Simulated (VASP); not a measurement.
# SnO2 (R-3m) in VASP: a series of runs

SnO2 is run at these levels: BLYP, PBE+D4, PBE+D3(BJ); tasks: relaxation of cell and atoms, single point.

Program: VASP 6.6.1. These are calculated values, not measurements. Logs are shortened: lines on timing, memory, paths and dates and some standing lists are left out, and cuts for length are marked.

### 1 The cell of the first run

The structure is trigonal, space group R-3m (No. 166). Conventional cell: a = 3.234 Å, b = 3.234 Å, c = 14.402 Å, α = 90.00°, β = 90.00°, γ = 120.00°. Within 2.8 Å of Sn (site symmetry -3m) lie 6 O at 2.13 Å. Within 2.8 Å of O (site symmetry 3m) lie 3 Sn at 2.13 Å and 3 O at 2.76 Å.

### 2 Relaxation of cell and atoms, BLYP

The input, INCAR:

```
SYSTEM = SnO2
PREC     = Accurate       ! precision mode
ENCUT    = 600            ! plane-wave cutoff, eV
EDIFF    = 1E-6           ! SCF threshold, eV
ISMEAR   = -1             ! smearing method
SIGMA    = 0.05           ! smearing width, eV
LREAL    = .FALSE.        ! projectors in reciprocal space
LASPH    = .TRUE.         ! aspherical terms in the spheres
NELM     = 80             ! most SCF steps
ALGO     = Normal         ! electronic algorithm
ISIF     = 3              ! what is computed and relaxed
LWAVE    = .FALSE.        ! write WAVECAR
LCHARG   = .FALSE.        ! write CHGCAR
GGA      = B5             ! functional
ALDAX    = 1.0          
AGGAX    = 1.0          
AGGAC    = 1.0          
ALDAC    = 0.0          
IBRION   = 2              ! ionic algorithm
NSW      = 60             ! ionic steps
EDIFFG   = -0.01          ! ionic threshold
```

The input, KPOINTS:

```
regular mesh
0
G
  10 10 10
  0 0 0
```

The input, POSCAR:

```
SnO2
1.0
    1.6170930752      0.9336291223      4.8005925840
   -1.6170930752      0.9336291223      4.8005925840
    0.0000000000     -1.8672582446      4.8005925840
Sn O
1 2
Direct
    0.5000000000      0.5000000000      0.5000000000
    0.7628300000      0.7628300000      0.7628300000
    0.2371700000      0.2371700000      0.2371700000
```

Potentials or basis: VASP PAW PBE potentials, release 64 (Sn_d, O).

Launch:

```console
$ cat potpaw_PBE.64/Sn_d/POTCAR potpaw_PBE.64/O/POTCAR > POTCAR
$ mpirun -np 1 vasp_std > vasp.out
```

OUTCAR:

```text
SYSTEM = SnO2
   PREC = Accurate
   ENCUT = 600
   EDIFF = 1E-6
   ISMEAR = -1
   LREAL = .FALSE.
   LASPH = .TRUE.
   NELM = 80
   ISIF = 3
   GGA = B5
   IBRION = 2
   NSW = 60
   EDIFFG = -0.01

 ion  position               nearest neighbor table
   1  0.500  0.500  0.500-   3 2.13   3 2.13   2 2.13   2 2.13   3 2.13   2 2.13
   2  0.763  0.763  0.763-   1 2.13   1 2.13   1 2.13
   3  0.237  0.237  0.237-   1 2.13   1 2.13   1 2.13

  LATTYP: Found a trigonal (rhomboedric) cell.
 ALAT       =     5.1509554948
 COS(alpha) =     0.8028828391

  Lattice vectors:

 A1 = (   1.6170930752,   0.9336291223,   4.8005925840)
 A2 = (  -1.6170930752,   0.9336291223,   4.8005925840)
 A3 = (   0.0000000000,  -1.8672582446,   4.8005925840)

Analysis of symmetry for initial positions (statically):
=====================================================================
 Subroutine PRICEL returns:
 Original cell was already a primitive cell.

 Routine SETGRP: Setting up the symmetry group for a
 trigonal (rhombohedral) supercell.

 Subroutine GETGRP returns: Found 12 space group operations
 (whereof 12 operations were pure point group operations)
 out of a pool of 12 trial point group operations.

The static configuration has the point symmetry D_3d.

Analysis of symmetry for dynamics (positions and initial velocities):
=====================================================================
 Subroutine PRICEL returns:
 Original cell was already a primitive cell.

 Routine SETGRP: Setting up the symmetry group for a
 trigonal (rhombohedral) supercell.

 Subroutine GETGRP returns: Found 12 space group operations
 (whereof 12 operations were pure point group operations)
 out of a pool of 12 trial point group operations.

The dynamic configuration has the point symmetry D_3d.

 Subroutine INISYM returns: Found 12 space group operations
 (whereof 12 operations are pure point group operations),
 and found     1 'primitive' translations

----------------------------------------------------------------------------------------

                                     Primitive cell

  volume of cell :      43.4866

  direct lattice vectors                    reciprocal lattice vectors
     1.617093075  0.933629122  4.800592584     0.309196797  0.178514854  0.069435872
    -1.617093075  0.933629122  4.800592584    -0.309196797  0.178514854  0.069435872
     0.000000000 -1.867258245  4.800592584     0.000000000 -0.357029708  0.069435872

  length of vectors
     5.150955495  5.150955495  5.150955495     0.363719058  0.363719058  0.363719058

  position of ions in fractional coordinates (direct lattice)
     0.500000000  0.500000000  0.500000000
     0.762830000  0.762830000  0.762830000
     0.237170000  0.237170000  0.237170000

  ion indices of the primitive-cell ions
   primitive index   ion index
                 1           1
                 2           2
                 3           3

----------------------------------------------------------------------------------------

 KPOINTS: regular mesh

Automatic generation of k-mesh.
 Grid dimensions read from file:
 generate k-points for:   10   10   10

 Generating k-lattice:

  Cartesian coordinates                     Fractional coordinates (reciprocal lattice)
     0.030919680  0.017851485  0.006943587     0.100000000  0.000000000 -0.000000000
    -0.030919680  0.017851485  0.006943587     0.000000000  0.100000000 -0.000000000
     0.000000000 -0.035702971  0.006943587    -0.000000000 -0.000000000  0.100000000

  Length of vectors
     0.036371906  0.036371906  0.036371906

  Shift w.r.t. Gamma in fractional coordinates (k-lattice)
     0.000000000  0.000000000  0.000000000

 Subroutine IBZKPT returns following result:
 ===========================================

 Found    116 irreducible k-points:

 Following reciprocal coordinates:
            Coordinates               Weight
  0.000000  0.000000  0.000000      1.000000
  0.100000  0.000000  0.000000      6.000000
  0.200000  0.000000  0.000000      6.000000
  0.300000  0.000000 -0.000000      6.000000
  0.400000  0.000000 -0.000000      6.000000
  0.500000  0.000000  0.000000      3.000000
[... 16 lines left out ...]
  0.300000  0.300000  0.000000      6.000000
  0.400000  0.300000  0.000000     12.000000
 [... further k-points ...]
   k-points           NKPTS =    116   k-points in BZ     NKDIM =    116   number of bands    NBANDS=     17
   number of dos      NEDOS =    301   number of ions     NIONS =      3
   total plane-waves  NPLWV =  74088
   dimension x,y,z NGX =    42 NGY =   42 NGZ =   42
   dimension x,y,z NGXF=    84 NGYF=   84 NGZF=   84
   ions per type =               1   2
   NGX,Y,Z   is equivalent  to a cutoff of  13.56, 13.56, 13.56 a.u.
   NGXF,Y,Z  is equivalent  to a cutoff of  27.11, 27.11, 27.11 a.u.
 SYSTEM =  SnO2
   PREC   = accura    normal or accurate (medium, high low for compatibility)
   ISTART =      0    job   : 0-new  1-cont  2-samecut
   ICHARG =      2    charge: 1-file 2-atom 10-const
   ISPIN  =      1    spin polarized calculation?
   LNONCOLLINEAR =      F non collinear calculations
   LSORBIT =      F    spin-orbit coupling
   LASPH  =      T    aspherical Exc in radial PAW
   ENCUT  =  600.0 eV  44.10 Ry    6.64 a.u.  10.29 10.29 10.29*2*pi/ulx,y,z
   NELM   =     80;   NELMIN=  2; NELMDL= -5     # of ELM steps
   EDIFF  = 0.1E-05   stopping-criterion for ELM
   LREAL  =      F    real-space projection
   EDIFFG = -.1E-01   stopping-criterion for IOM
   NSW    =     60    number of steps for IOM
   IBRION =      2    ionic relax: 0-MD 1-quasi-New 2-CG
   NFREE  =      1    steps in history (QN), initial steepest desc. (CG)
   ISIF   =      3    stress and relaxation
   ISYM   =      2    0-nonsym 1-usesym 2-fastsym
   POTIM  = 0.5000    time-step for ionic-motion
   TEBEG  =    0.0;   TEEND  =   0.0 temperature during run
   PSTRESS=    0.0 pullay stress
   NELECT =      26.0000    total number of electrons
   NUPDOWN=      -1.0000    fix difference up-down
   EMIN   =  10.00;   EMAX   =-10.00  energy-range for DOS
   EFERMI =   0.00;   METHOD = LEGACY
   ISMEAR =    -1;   SIGMA  =   0.05  broadening in eV -4-tet -1-fermi 0-gaus
   EFERMI_NEDOS =   21; number of points for ismear=-14 and -15
   IALGO  =     38    algorithm
   IMIX   =      4    mixing-type and parameters
     AMIX     =   0.40;   BMIX     =  1.00
     AMIX_MAG =   1.60;   BMIX_MAG =  1.00
  volume/ion in A,a.u.               =      14.50        97.82
  Fermi-wavevector in a.u.,A,eV,Ry     =   1.379158  2.606231 25.879336  1.902078
  Thomas-Fermi vector in A             =   2.504154
   LORBIT       =      0    0 simple, 1 ext, 2 COOP (PROOUT), +10 PAW based schemes
   GGA     = B5    functional components
   LHFCALC =     F    Hartree Fock is set to
   AEXX    =    0.0000 exact exchange contribution
   IVDW    =     0    specifies the selected vdW correction
   LEPSILON=     F    determine dielectric tensor
   LRPA    =     F    only Hartree local field effects (RPA)
 conjugate gradient relaxation of ions
 non-spin polarized calculation
  energy-cutoff  :      600.00
  volume of cell :       43.49
 maximum number of plane-waves:      1468
 NGX is ok and might be reduce to    42

--------------------------------------- Ionic step        1  -------------------------------------------

 number of electron      26.0000002 magnetization

 Free energy of the ion-electron system (eV)
  ---------------------------------------------------
  ext. energy  EPLUGINS =         0.00000000
  ---------------------------------------------------
  free energy    TOTEN  =       -16.94557559 eV

  energy without entropy =      -16.94557559  energy(sigma->0) =      -16.94557559

------------------------ aborting loop because EDIFF is reached ----------------------------------------

  FORCE on cell =-STRESS in cart. coord.  units (eV):
  Direction    XX          YY          ZZ          XY          YZ          ZX
  --------------------------------------------------------------------------------------
  -------------------------------------------------------------------------------------
  Total        1.5898737      1.5898737      0.3623246      0.0000000      0.0000000      0.0000000
  in kB       58.5757296     58.5757297     13.3491265      0.0000000      0.0000000      0.0000000
  external PRESSURE =      43.5001953 kB  Pullay stress =       0.0000000 kB
[... 92 lines left out ...]
  FREE ENERGIE OF THE ION-ELECTRON SYSTEM (eV)
  ---------------------------------------------------
  free  energy   TOTEN  =       -16.9657391759 eV

  energy  without entropy=      -16.9657391732  energy(sigma->0) =      -16.96573917

[... ionic steps 4 to 21 ...]

--------------------------------------- Ionic step       22  -------------------------------------------

 number of electron      26.0000003 magnetization

------------------------ aborting loop because EDIFF is reached ----------------------------------------

  FORCE on cell =-STRESS in cart. coord.  units (eV):
  Direction    XX          YY          ZZ          XY          YZ          ZX
  --------------------------------------------------------------------------------------
  -------------------------------------------------------------------------------------
  Total        0.0773359      0.0773359     -0.0007581      0.0000000      0.0000000      0.0000000
  in kB        2.6386848      2.6386848     -0.0258663      0.0000000      0.0000000      0.0000000
  external PRESSURE =       1.7505011 kB  Pullay stress =       0.0000000 kB
[... 59 lines left out ...]
  energy  without entropy=      -16.9717486089  energy(sigma->0) =      -16.97174861

--------------------------------------- Ionic step       24  -------------------------------------------

 number of electron      26.0000002 magnetization

 Free energy of the ion-electron system (eV)
  ---------------------------------------------------
  ext. energy  EPLUGINS =         0.00000000
  ---------------------------------------------------
  free energy    TOTEN  =       -16.97186820 eV

  energy without entropy =      -16.97186819  energy(sigma->0) =      -16.97186820

 E-fermi :   3.6869     XC(G=0):  -9.1245

 val. band max:        2.6827247956   @ k =  -0.2000   0.2000   0.0000
 cond. band min:       4.4627698912   @ k =   0.0000   0.0000   0.0000
 fundamental gap:      1.7800450956
 Fermi energy:         3.6868984090

 k-point     1 :       0.0000    0.0000    0.0000
  band No.  band energies     occupation
      1     -17.2985      2.00000
      2     -17.1316      2.00000
      3     -17.1316      2.00000
      4     -16.9769      2.00000
      5     -16.9769      2.00000
      6     -14.9516      2.00000
[... 9 lines left out ...]
     16      13.4345      0.00000
     17      13.4345      0.00000
[... 443 lines left out ...]
      1     -17.6506      2.00000
      2     -17.1357      2.00000
      3     -17.0666      2.00000
      4     -16.9995      2.00000
      5     -16.9022      2.00000
      6     -14.0612      2.00000
[... 9 lines left out ...]
     16      12.3264      0.00000
     17      14.2831      0.00000

 [... further k-points ...]

------------------------ aborting loop because EDIFF is reached ----------------------------------------

  FORCE on cell =-STRESS in cart. coord.  units (eV):
  Direction    XX          YY          ZZ          XY          YZ          ZX
  --------------------------------------------------------------------------------------
  -------------------------------------------------------------------------------------
  Total        0.0049275      0.0049275      0.0037885      0.0000000      0.0000000      0.0000000
  in kB        0.1667653      0.1667653      0.1282185      0.0000000      0.0000000      0.0000000
  external PRESSURE =       0.1539164 kB  Pullay stress =       0.0000000 kB
[... 18 lines left out ...]
  FREE ENERGIE OF THE ION-ELECTRON SYSTEM (eV)
  ---------------------------------------------------
  free  energy   TOTEN  =       -16.9718681957 eV

  energy  without entropy=      -16.9718681948  energy(sigma->0) =      -16.97186820

 reached required accuracy - stopping structural energy minimisation
```

It took 23 min on 1 thread of Intel Xeon 6975P-C (Granite Rapids), shared host; peak memory 0.35 GiB.

What came out:

```yaml
Free_energy: -16.9719 eV
Relaxed_volume: 15.78 Å³/atom
Relaxed_cell: a = 5.418 Å, b = 5.418 Å, c = 5.418 Å, α = 35.26°, β = 35.26°, γ = 35.26°
Space_group_after_relaxing_to_0.1_Å: R-3m (No. 166)
Energy_gained_by_relaxing: 8.8 meV/atom
Ionic_steps: 24
Pressure_after_relaxing: 0.0 GPa
Band_gap_on_the_k_mesh: 1.78 eV (least direct gap 1.99 eV)
```

Forces on the atoms (eV/Å):
```
Sn   0.000  0.000  0.000
O    0.000  0.000 -0.003
O    0.000  0.000  0.003
```

Step by step:
```tsv
step	energy change (eV)	largest force (eV/Å)	pressure (GPa)	volume (Å³)
1	0.0000	0.0906	4.35	43.49
2	0.0002	0.4456	-4.19	46.01
3	-0.0202	0.1930	-0.15	44.71
4	-0.0231	0.0848	-0.02	44.76
5	-0.0235	0.0141	0.05	44.79
6	-0.0235	0.0187	0.03	44.79
7	-0.0237	0.0114	0.12	44.81
8	-0.0239	0.0087	0.39	44.87
9	-0.0239	0.0187	0.52	44.90
10	-0.0239	0.0182	0.49	44.91
11	-0.0240	0.0178	0.51	44.94
12	-0.0242	0.0134	0.47	45.02
13	-0.0245	0.0067	0.40	45.16
14	-0.0249	0.0069	0.26	45.44
15	-0.0256	0.0331	0.01	46.01
16	-0.0257	0.0819	-0.39	47.14
17	-0.0258	0.0453	-0.05	46.38
18	-0.0258	0.0628	-0.25	46.76
19	-0.0258	0.0543	-0.17	46.58
20	-0.0261	0.0279	0.01	46.79
21	-0.0261	0.0206	0.07	46.85
22	-0.0262	0.0066	0.18	46.96
23	-0.0262	0.0000	0.21	47.01
24	-0.0263	0.0029	0.02	47.34
```

Final structure:
```yaml
crystal:
  lattice:
    - [1.64081, 0.94732, 5.07604]
    - [-1.64081, 0.94732, 5.07604]
    - [0.00000, -1.89464, 5.07604]
  atoms:
    - { symbol: Sn, position: [0.50000, 0.50000, 0.50000] }
    - { symbol: O, position: [0.76734, 0.76734, 0.76734] }
    - { symbol: O, position: [0.23266, 0.23266, 0.23266] }
```

Caveat: the PAW data sets were made with another functional, which shifts forces and pressure a little; spin-orbit coupling is left out, which moves the levels of the heavy elements. A k mesh can miss the band edges.

### 3 Single point, PBE+D4

This run uses another cell than the first one, of 12.85 Å³/atom.

The input, INCAR:

```
PREC     = Accurate       # precision mode
ENCUT    = 520            # plane-wave cutoff, eV
EDIFF    = 1E-6           # SCF threshold, eV
ISMEAR   = -1             # smearing method
SIGMA    = 0.05           # smearing width, eV
LREAL    = F              # projectors in reciprocal space
LASPH    = T              # aspherical terms in the spheres
NELM     = 80             # most SCF steps
ALGO     = Normal         # electronic algorithm
ISIF     = 2              # what is computed and relaxed
LWAVE    = F              # write WAVECAR
LCHARG   = F              # write CHGCAR
GGA      = PE             # functional
IVDW     = 13             # dispersion correction
NBANDS   = 20             # bands
```

The input, KPOINTS:

```
regular mesh
0
Gamma
  10 10 10
```

The input, POSCAR:

```
SnO2
1.0
    1.6192076108      0.9348499500      4.2460607342
   -1.6192076108      0.9348499500      4.2460607342
    0.0000000000     -1.8696999000      4.2460607342
Sn O
1 2
Direct
    0.5000000000      0.5000000000      0.5000000000
    0.7557944881      0.7557944881      0.7557944881
    0.2442055119      0.2442055119      0.2442055119
```

Potentials or basis: VASP PAW PBE potentials, release 64 (Sn_d, O).

Launch:

```console
$ cat potpaw_PBE.64/Sn_d/POTCAR potpaw_PBE.64/O/POTCAR > POTCAR
$ mpirun -np 1 vasp_std > vasp.out
```

OUTCAR:

```text
PREC = Accurate
   ENCUT = 520
   EDIFF = 1E-6
   ISMEAR = -1
   LREAL = F
   LASPH = T
   NELM = 80
   ISIF = 2
   GGA = PE
   IVDW = 13

 ion  position               nearest neighbor table
   1  0.500  0.500  0.500-   3 2.11   3 2.11   2 2.11   2 2.11   3 2.11   2 2.11
   2  0.756  0.756  0.756-   1 2.11   1 2.11   1 2.11
   3  0.244  0.244  0.244-   1 2.11   1 2.11   1 2.11

  LATTYP: Found a trigonal (rhomboedric) cell.
 ALAT       =     4.6394837509
 COS(alpha) =     0.7563896405

  Lattice vectors:

[... 742 lines left out ...]
  DFT-D4 for vdW energy calculation

  Edisp (eV):   -0.73520

  FORCE on cell =-STRESS in cart. coord.  units (eV):
  Direction    XX          YY          ZZ          XY          YZ          ZX
  --------------------------------------------------------------------------------------
  -------------------------------------------------------------------------------------
  Total       0.20103     0.20103     0.03682     0.00000     0.00000    -0.00000
  in kB       8.35190     8.35190     1.52988     0.00000     0.00000    -0.00000
  external pressure =        6.08 kB  Pullay stress =        0.00 kB

 VOLUME and BASIS-vectors are now :
 -----------------------------------------------------------------------------
  energy-cutoff  :      520.00
  volume of cell :       38.56
      direct lattice vectors                 reciprocal lattice vectors
     1.619207611  0.934849950  4.246060734     0.308793015  0.178281730  0.078504137
    -1.619207611  0.934849950  4.246060734    -0.308793015  0.178281730  0.078504137
     0.000000000 -1.869699900  4.246060734     0.000000000 -0.356563461  0.078504137

 POSITION                                       TOTAL-FORCE (eV/Angst)
 -----------------------------------------------------------------------------------
      0.00000      0.00000      6.36909         0.000000      0.000000      0.000000
      0.00000      0.00000      9.62745         0.000000     -0.000000     -0.049992
      0.00000      0.00000      3.11073         0.000000     -0.000000      0.049992
 -----------------------------------------------------------------------------------
    total drift:                               -0.000000      0.000000      0.000000

  FREE ENERGIE OF THE ION-ELECTRON SYSTEM (eV)
  ---------------------------------------------------
  free  energy   TOTEN  =       -18.8928534171 eV

  energy  without entropy=      -18.8928534121  energy(sigma->0) =      -18.89285341
```

OSZICAR:

```text
N       E                     dE             d eps       ncg     rms          rms(c)
DAV:   1     0.257552859226E+03    0.25755E+03   -0.14039E+04  4888   0.199E+03
DAV:   2     0.695238134162E+01   -0.25060E+03   -0.23705E+03  5012   0.495E+02
DAV:   3    -0.203767415142E+02   -0.27329E+02   -0.27040E+02  5428   0.140E+02
DAV:   4    -0.211080147172E+02   -0.73127E+00   -0.73064E+00  5052   0.243E+01
DAV:   5    -0.211221109804E+02   -0.14096E-01   -0.14096E-01  5592   0.360E+00    0.107E+01
DAV:   6    -0.181741632737E+02    0.29479E+01   -0.11180E+01  7004   0.567E+01    0.431E+00
DAV:   7    -0.181750433202E+02   -0.88005E-03   -0.64419E-01  4792   0.653E+00    0.211E+00
DAV:   8    -0.181582622731E+02    0.16781E-01   -0.66882E-02  4848   0.272E+00    0.437E-01
DAV:   9    -0.181570919843E+02    0.11703E-02   -0.10758E-02  6904   0.154E+00    0.886E-02
DAV:  10    -0.181576324229E+02   -0.54044E-03   -0.17756E-03  4724   0.351E-01    0.304E-02
DAV:  11    -0.181576509937E+02   -0.18571E-04   -0.41100E-05  6640   0.667E-02    0.193E-02
DAV:  12    -0.181576534479E+02   -0.24542E-05   -0.70394E-06  4740   0.237E-02    0.532E-03
DAV:  13    -0.181576534966E+02   -0.48738E-07   -0.85900E-07  4164   0.989E-03
   1 F= -.18892853E+02 E0= -.18892853E+02  d E =-.501306E-08
```

Run time: 2.1 min. Hardware: 1 thread of Intel Xeon Platinum 8175M at 2.50GHz (Skylake/Cascade Lake), shared host; peak memory 0.25 GiB.

Results:

* Free energy: -18.8929 eV
* Pressure: 0.6 GPa
* Largest force: 0.050 eV/Å
* Band gap on the k mesh: 1.51 eV
* Dispersion energy per atom: -0.245 eV

Forces on the atoms (eV/Å):
```
Sn   0.000  0.000  0.000
O    0.000  0.000 -0.050
O    0.000  0.000  0.050
```

Caveat: spin-orbit coupling is left out, which moves the levels of the heavy elements.

(Continued in part 2 of 2.)
